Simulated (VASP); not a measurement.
Ta3N:

```
Ta N
1.0
     4.06969    0.00000    0.00000
     0.00000    4.06969    0.00000
     0.00000    0.00000    4.06969
Ta N
3 1
Direct
  0.50000 0.00000 0.00000
  0.00000 0.50000 0.00000
  0.00000 0.00000 0.50000
  0.00000 0.00000 0.00000
```

| Item | Value |
| --- | --- |
| Program | VASP 6.6.1 |
| Task | relaxation of cell and atoms |
| Functional | PBE |
| Potentials or basis | VASP PAW PBE potentials, release 64 (Ta_pv, N) |
| Cutoff | 600 eV |
| k mesh | 4 × 4 × 4 |
| Occupations | gaussian, width 0.1 eV |
| Spin | no spin polarisation |

At the start: pressure 21.3 GPa; volume 16.85 Å³/atom.

Q: How do energy, volume and symmetry change on relaxing?

A: Over 4 steps the energy falls by 101.2 meV/atom and the volume is 18.52 Å³/atom (+9.9 %); space group Pm-3m (No. 221, to 0.1 Å) before and after.

The path:
```csv
step,energy change (eV),largest force (eV/Å),pressure (GPa),volume (Å³)
1,0.0000,0.0000,21.32,67.40
2,1.2770,0.0000,-25.11,91.73
3,-0.4028,0.0000,-1.33,74.55
4,-0.4050,0.0000,-0.16,74.08
```

Final structure:
```xyz
4
Lattice="4.1998 0.0000 0.0000 0.0000 4.1998 0.0000 0.0000 0.0000 4.1998" Properties=species:S:1:pos:R:3 pbc="T T T"
Ta    2.0999    0.0000    0.0000
Ta    0.0000    2.0999    0.0000
Ta    0.0000    0.0000    2.0999
N     0.0000    0.0000    0.0000
```

Caveat: the k points lie up to 0.37 Å⁻¹ apart in the final cell.

Time and hardware: the PBE cell relaxation behind this (4 atoms in its input) took 92 s of wall time on one MPI rank of Intel Xeon (Emerald Rapids). The command was `mpirun -np 1 vasp_std > vasp.out`. The host was shared with other jobs, which can slow a run.
